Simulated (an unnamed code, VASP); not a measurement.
Two plane-wave programs on Si2Mo

The input POSCAR:

```
Si2Mo
1.0
    4.7214962421      0.0000000000      0.0000000000
   -2.3607481211      4.0889356895      0.0000000000
    0.0000000000      0.0000000000      6.5768413691
Si Mo
6 3
Direct
    0.1638603720      0.8361396280      0.8333333333
    0.3277207440      0.1638603720      0.1666666667
    0.8361396280      0.6722792560      0.5000000000
    0.8361396280      0.1638603720      0.8333333333
    0.6722792560      0.8361396280      0.1666666667
    0.1638603720      0.3277207440      0.5000000000
    0.5000000000      0.0000000000      0.5000000000
    0.0000000000      0.5000000000      0.1666666667
    0.5000000000      0.5000000000      0.8333333333
```

Contents of INCAR.step1:

```
  PREC = Accurate
  ENCUT = 520
  ISMEAR = 0
  SIGMA = 0.03
  LREAL = False
  LASPH = True
  NELM = 80
  NBANDS = 43
  GGA = PE
  ALGO = Normal
  EDIFF = 1E-4
  LWAVE = True
  LCHARG = False
```

File INCAR.step2:

```
  PREC = Accurate
  ENCUT = 520
  EDIFF = 1E-7
  ISMEAR = 0
  SIGMA = 0.03
  LREAL = False
  LASPH = True
  NELM = 80
  ALGO = Normal
  ISIF = 2
  LWAVE = False
  LCHARG = True
  METAGGA = R2SCAN
  LMIXTAU = True
  LELF = True
  LVHAR = True
  NBANDS = 43
  ISTART = 1
```

KPOINTS

```
Automatic mesh
0
Gamma
  12 12 6
```

Input for the unnamed code:

```yaml
crystal:
  lattice:
    - [4.7214962421, 0.0, 0.0]
    - [-2.3607481211, 4.0889356895, 0.0]
    - [0.0, 0.0, 6.5768413691]
  atoms:
    - { symbol: Si, position: [0.163860372, 0.836139628, 0.8333333333] }
    - { symbol: Si, position: [0.327720744, 0.163860372, 0.1666666667] }
    - { symbol: Si, position: [0.836139628, 0.672279256, 0.5] }
    - { symbol: Si, position: [0.836139628, 0.163860372, 0.8333333333] }
    - { symbol: Si, position: [0.672279256, 0.836139628, 0.1666666667] }
    - { symbol: Si, position: [0.163860372, 0.327720744, 0.5] }
    - { symbol: Mo, position: [0.5, 0.0, 0.5] }
    - { symbol: Mo, position: [0.0, 0.5, 0.1666666667] }
    - { symbol: Mo, position: [0.5, 0.5, 0.8333333333] }
basis:
  ecutwfc: 500
kpoints:
  mp_grid: { grid: [12, 12, 6] }
hamiltonian:
  xc: r2scan
scf:
  occupations: { method: gaussian, width: 0.03 }
output:
  forces: true
  stress: true
  eigenvalues: true
```

Change from the starting cell: strain +0.030 along x and y, +0.000 along z, atoms carried along.

Alike in both runs: task single point; functional r2SCAN; k mesh 12 × 12 × 6; occupations gaussian, width 0.03 eV; no spin polarisation.

```csv
,VASP,unnamed code
version,VASP 6.6.1,unnamed code
potentials or method,"VASP PAW PBE potentials, release 64 (Si, Mo_sv)","scalar-relativistic, plane waves, PAW"
plane-wave cutoff (eV),520,500
valence electrons in the cell,66,66
```

|  | VASP | unnamed code | unnamed code less VASP |
| --- | --- | --- | --- |
| gap on the k mesh at the Fermi level (eV) | 0.16 | 0.16 | +0.004 |
| least direct gap on the mesh (eV) | 0.53 | 0.53 | +0.001 |
| pressure (GPa) | -10.6 | -10.9 | -0.30 |
| traceless stress, the component that is largest in VASP (GPa) | 4.01 | 4.02 | +0.014 |
| rms of the force components (eV/Å) | 0.010 | 0.007 | -0.0032 |

VASP's potentials were made for PBE, not for r2SCAN. Atom by atom the forces differ by 0.003 eV/Å (rms over components). The functional is the same, so the differences come from potentials, cutoffs and numerics.

Cost of the runs:

- unnamed code: 67 s of wall time on 2 threads of an Intel Xeon at 2.5 GHz (Skylake/Cascade Lake), started by `dft run input.yaml --threads 2 --pin off --max-ram 5120MiB --backend cpu --events-out ev --progress --plain --runs-dir out`.

Each time is that of a single run on a host shared with other jobs, which can slow it. A time includes anything else that the run computed. The unnamed code was a development build. These times show the scale of the cost.
